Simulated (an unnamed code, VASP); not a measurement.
## Two plane-wave programs on Al6N

```xyz
14
Lattice="5.7135 0.0000 0.0000 -2.8568 4.9481 0.0000 0.0000 0.0000 21.2014" Properties=species:S:1:pos:R:3 pbc="T T T"
Al    1.4284    0.8247    4.0000
Al    0.0000    3.2987    4.0000
Al    4.2851    0.8247    4.0000
Al    2.8568    3.2987    4.0000
Al    0.0000    1.6494    6.3007
Al   -1.4284    4.1234    6.3007
Al    2.8568    1.6494    6.3007
Al    1.4284    4.1234    6.3007
Al    0.0000    0.0000    8.6014
Al   -1.4284    2.4740    8.6014
Al    2.8568    0.0000    8.6014
Al    1.4284    2.4740    8.6014
N     0.9523    0.8247   12.7225
N     0.9523    0.8247   13.8248
```

Alike in both runs: task single point; functional PBE; k mesh 6 × 6 × 1; no spin polarisation.

```csv
,VASP,unnamed code
version,VASP 6.6.1,unnamed code
potentials or method,"VASP PAW PBE potentials, release 64 (Al, N)","scalar-relativistic, plane waves, PAW"
plane-wave cutoff (eV),520,420
occupations,tetrahedron,tetrahedron-uncorrected
valence electrons in the cell,46,46
```

VASP gave:

| Quantity | Value |
| --- | --- |
| gap on the k mesh at the Fermi level (eV) | none |
| rms of the force components (eV/Å) | 0.382 |

What did the unnamed code give for the same quantities?

gap on the k mesh at the Fermi level (eV): none; rms of the force components (eV/Å): 0.032.

Atom by atom the forces differ by 0.381 eV/Å (rms over components). A gap of «none» marks a metal or a gap that the smearing closes. The unnamed code's warnings: band table not solved further, vacuum density over bound.

Noted on VASP's run: the standard files for N, O and F lose accuracy on very short bonds.

Time and hardware:

|  | VASP | unnamed code |
| --- | --- | --- |
| wall time | not given | 25 s |
| run on | 1 core | 1 thread |
| processor | Intel Xeon 8259CL | Intel Xeon 6975P-C (Granite Rapids) |
| launch command | `mpirun -np 1 vasp_std > vasp.out` | `dft run input.yaml --threads 1 --pin off --max-ram 3072MiB --backend cpu --events-out ev --progress --plain --runs-dir out` |

Each time is that of a single run on a shared host, so it is rough. A time includes anything else that the run computed. The unnamed code was a development build. These times show the scale of the cost.
